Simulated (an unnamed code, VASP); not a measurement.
**SiRu: VASP beside the unnamed code**

The input INCAR:

```
SYSTEM = SiRu
PREC = Accurate
ENCUT = 500
EDIFF = 1E-6
ISMEAR = -1
SIGMA = 0.05
LREAL = .FALSE.
LASPH = .TRUE.
NELM = 200
ALGO = Normal
ISIF = 2
LWAVE = .FALSE.
LCHARG = .TRUE.
MAGMOM = 0 0 0 0 0 0
LORBIT = 11
LSORBIT = .TRUE.
GGA_COMPAT = .FALSE.
LORBMOM = .TRUE.
LMAXMIX = 4
LVHAR = .TRUE.
NBANDS = 30
```

File KPOINTS:

```
regular mesh
0
G
  7 7 7
  0 0 0
```

The input POSCAR:

```
SiRu
1.0
    2.9161240700      0.0000000000      0.0000000000
    0.0000000000      2.9161240700      0.0000000000
    0.0000000000      0.0000000000      2.9161240700
Ru Si
1 1
Direct
    0.0000000000      0.0000000000      0.0000000000
    0.5000000000      0.5000000000      0.5000000000
```

Contents of input.yaml:

```yaml
crystal:
  lattice:
    - [2.91612407, 0.0, 0.0]
    - [0.0, 2.91612407, 0.0]
    - [0.0, 0.0, 2.91612407]
  atoms:
    - { symbol: Ru, position: [0.0, 0.0, 0.0] }
    - { symbol: Si, position: [0.5, 0.5, 0.5] }
hamiltonian:
  xc: lda
  pseudopotentials: { kind: paw_fr }
magnetization:
  noncollinear: true
  spin_orbit: true
kpoints:
  mp_grid: { grid: [7, 7, 7] }
  band_path:
    path:
      - [[0.0, 0.0, 0.0], [0.0, 0.5, 0.0], [0.5, 0.5, 0.0], [0.0, 0.0, 0.0], [0.5, 0.5, 0.5], [0.0, 0.5, 0.0]]
      - [[0.5, 0.5, 0.0], [0.5, 0.5, 0.5]]
    npoints: 14
scf:
  occupations: { method: fermi_dirac, width: 0.05 }
  n_extra_bands: 6
output:
  forces: true
  stress: true
  eigenvalues: true
  fatbands: false
```

Alike in both runs: functional LDA; k mesh 7 × 7 × 7; occupations fermi-dirac, width 0.05 eV; non-collinear spin, spin-orbit coupling.

|  | VASP | unnamed code |
| --- | --- | --- |
| version | VASP 6.6.1 | unnamed code |
| potentials or method | VASP PAW LDA potentials, release 64 (Ru_pv, Si) | unnamed-code PAW |
| plane-wave cutoff (eV) | 500 | 420 |
| valence electrons in the cell | 18 | 20 |
| task | single point | band structure |

```csv
,VASP,unnamed code,unnamed code less VASP
pressure (GPa),-4.4,-5.2,-0.83
net moment per atom (μB),0.00,0.00,0.000
```

LDA's correlation is that of Perdew and Zunger in VASP and of Perdew and Wang (1992) in the unnamed code. VASP's potentials hold 18 valence electrons a cell and the unnamed code's 20, so a difference there can come from the potentials and not from the codes.

Cost of the runs:

- unnamed code: 4.3 s of wall time on 2 threads of an Intel Xeon Platinum 8259CL (Skylake/Cascade Lake), started by `dft run input.yaml --threads 2 --pin off --max-ram 5632MiB --backend cpu --events-out ev --progress --plain --runs-dir out`.

Each time is that of a single run on a shared host, so it is rough. A time includes anything else that the run computed. The unnamed code was a development build. These times show the scale of the cost.
